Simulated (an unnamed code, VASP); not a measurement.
**Two plane-wave programs on BaZrO3**

File POSCAR:

```
BaZrO3
1.0
    4.1913400000      0.0000000000      0.0000000000
    0.0000000000      4.1913400000      0.0000000000
    0.0000000000      0.0000000000      4.1913400000
Ba Zr O
1 1 3
Direct
    0.0000000000      0.0000000000      0.0000000000
    0.5000000000      0.5000000000      0.5000000000
    0.5000000000      0.5000000000      0.0000000000
    0.5000000000      0.0000000000      0.5000000000
    0.0000000000      0.5000000000      0.5000000000
```

The input INCAR.step1:

```
PREC = Accurate ; ENCUT = 520
EDIFF = 1E-5 ; ISMEAR = -1
SIGMA = 0.05 ; LREAL = False
LASPH = True ; NELM = 80
ALGO = Normal ; ISIF = 2
LWAVE = True ; LCHARG = False
GGA = PE ; NBANDS = 28
```

File INCAR.step2:

```
PREC = Accurate ; ENCUT = 520
EDIFF = 1E-7 ; ISMEAR = -1
SIGMA = 0.05 ; LREAL = False
LASPH = True ; NELM = 80
ALGO = Normal ; ISIF = 2
LWAVE = False ; LCHARG = False
GGA = PE ; LHFCALC = True
HFSCREEN = 0.2079 ; PRECFOCK = Fast
ISTART = 1 ; NBANDS = 28
```

File KPOINTS:

```
regular mesh
0
Gamma
  4 4 4
```

File input:

```
crystal:
  lattice:
    - [4.19134, 0.0, 0.0]
    - [0.0, 4.19134, 0.0]
    - [0.0, 0.0, 4.19134]
  atoms:
    - { symbol: Ba, position: [0.0, 0.0, 0.0] }
    - { symbol: Zr, position: [0.5, 0.5, 0.5] }
    - { symbol: O, position: [0.5, 0.5, 0.0] }
    - { symbol: O, position: [0.5, 0.0, 0.5] }
    - { symbol: O, position: [0.0, 0.5, 0.5] }
hamiltonian:
  xc: hse06
  pseudopotentials: { kind: paw }
kpoints:
  mp_grid: { grid: [4, 4, 4] }
  band_path:
    path:
      - [[0.0, 0.0, 0.0], [0.0, 0.5, 0.0], [0.5, 0.5, 0.0], [0.0, 0.0, 0.0], [0.5, 0.5, 0.5], [0.0, 0.5, 0.0]]
      - [[0.5, 0.5, 0.0], [0.5, 0.5, 0.5]]
    npoints: 4
scf:
  occupations: { method: fermi_dirac, width: 0.05 }
  n_extra_bands: 12
output:
  forces: true
  stress: true
  eigenvalues: true
  fatbands: false
  write_density: true
  write_potential: true
  elf: true
  volumetric_format: npy
```

Alike in both runs: functional HSE06; k mesh 4 × 4 × 4; occupations fermi-dirac, width 0.05 eV; no spin polarisation.

|  | VASP | unnamed code |
| --- | --- | --- |
| version | VASP 6.6.1 | unnamed code |
| potentials or method | VASP PAW PBE potentials, release 64 (Ba_sv, Zr_sv, O) | unnamed-code PAW |
| plane-wave cutoff (eV) | 520 | 420 |
| valence electrons in the cell | 40 | 40 |
| task | single point | band structure |

VASP gave:

```
gap on the k mesh at the Fermi level (eV) : 4.67
least direct gap on the mesh (eV)         : 4.96
pressure (GPa)                            : 1.2
```

Problem. What did the unnamed code give for the same quantities?

Solution. gap on the k mesh at the Fermi level (eV): 4.71; least direct gap on the mesh (eV): 4.98; pressure (GPa): 0.1.

Spin-orbit coupling is off throughout.

How long it took:

|  | VASP | unnamed code |
| --- | --- | --- |
| wall time | not given | 39 s |
| run on | 1 core | 2 threads |
| processor | virtual AMD Turin | AMD EPYC 7R13 (Zen 3) |
| GPUs | none | 1 NVIDIA H100 GPU |
| launch command | `mpirun -np 1 vasp_std > vasp.out` | not recorded |

Each run was timed once on a shared host, so it is rough. A run may also have computed things that aren't shown. The unnamed code was a development build.
